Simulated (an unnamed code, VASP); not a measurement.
**YZrF2: VASP beside the unnamed code**

```
Y Zr F
1.0
     4.51147    0.00000    0.00000
     0.00000    4.51147    0.00000
     0.00000    0.00000    3.35290
Y Zr F
1 1 2
Cartesian
  2.2557 2.2557 1.6764
  0.0000 0.0000 0.0000
  2.2557 0.0000 0.0000
  0.0000 2.2557 0.0000
```

Alike in both runs: task single point; functional PBE; k mesh 4 × 4 × 6; occupations gaussian, width 0.1 eV; collinear spin.

|  | VASP | unnamed code |
| --- | --- | --- |
| version | VASP 6.6.1 | unnamed code |
| potentials or method | VASP PAW PBE potentials, release 64 (Y_sv, Zr_sv, F) | scalar-relativistic, plane waves, PAW |
| plane-wave cutoff (eV) | 520 | 420 |
| valence electrons in the cell | 37 | 37 |

VASP gave:

```
gap on the k mesh at the Fermi level (eV)                     : none
pressure (GPa)                                                : 0.0
traceless stress, the component that is largest in VASP (GPa) : 0.10
net moment per atom (μB)                                      : 0.00
```

Question: Which values does the unnamed code return?

Answer: gap on the k mesh at the Fermi level (eV): none; pressure (GPa): 0.1; traceless stress, the component that is largest in VASP (GPa): 0.22; net moment per atom (μB): 0.00.

A gap of «none» marks a metal or a gap that the smearing closes. The unnamed code's warnings: seeded moment not kept.

Cost of the runs:

- unnamed code: 11 s of wall time on 1 thread of an Arm Neoverse V1, started by `dft run input.yaml --threads 1 --pin off --max-ram 2048MiB --backend cpu --events-out ev --progress --plain --runs-dir out`.

Each time is that of a single run on a host shared with other jobs, which can slow it. A time includes anything else that the run computed. The unnamed code was a development build. These times show the scale of the cost.
